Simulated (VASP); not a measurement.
# Ga: single point with PBEsol+D4

The system is Ga.

```
Ga
1.0
    -2.32570    2.32570    4.50060
     2.32570   -2.32570    4.50060
     2.32570    2.32570   -4.50060
Ga
1
Direct
  0.00000 0.00000 0.00000
```

| Quantity | Value |
| --- | --- |
| Program | VASP 6.6.1 |
| Task | single point |
| Functional | PBEsol |
| Dispersion | D4 |
| Potentials or basis | VASP PAW PBE potentials, release 64 (Ga_d) |
| Cutoff | 500 eV |
| k mesh | 7 × 7 × 7 |
| Occupations | fermi-dirac, width 0.1 eV |
| Spin | no spin polarisation |
| Dipole correction | no |
| Further INCAR settings | ALGO = Normal; EDIFF = 1e-06; NBANDS = 12 |

* Pressure: -2.0 GPa
* Band gap on the k mesh: zero (an odd number of electrons rules out a gap without spin polarisation)
* Dispersion energy per atom: -0.107 eV

Stress tensor (GPa, compression positive):
```
-2.18  0.00  0.00
 0.00 -2.18  0.00
 0.00  0.00 -1.54
```

Levels at points of the mesh, in eV from the Fermi level:
| k point | band 3 | band 4 | band 5 | band 6 | band 7 | band 8 | band 9 | band 10 |
| --- | --- | --- | --- | --- | --- | --- | --- | --- |
| (0.00, 0.00, 0.00) | -15.96 | -15.94 | -15.93 | -6.05 | 1.56 | 2.15 | 2.15 | 2.92 |

Run time: 92 s on 1 thread of Intel Xeon 8481C, on a shared host, peak memory 0.25 GiB.

Caveat: the nearest neighbours stand farther apart than a usual bond; the PAW data sets were made with another functional, which shifts forces and pressure a little.
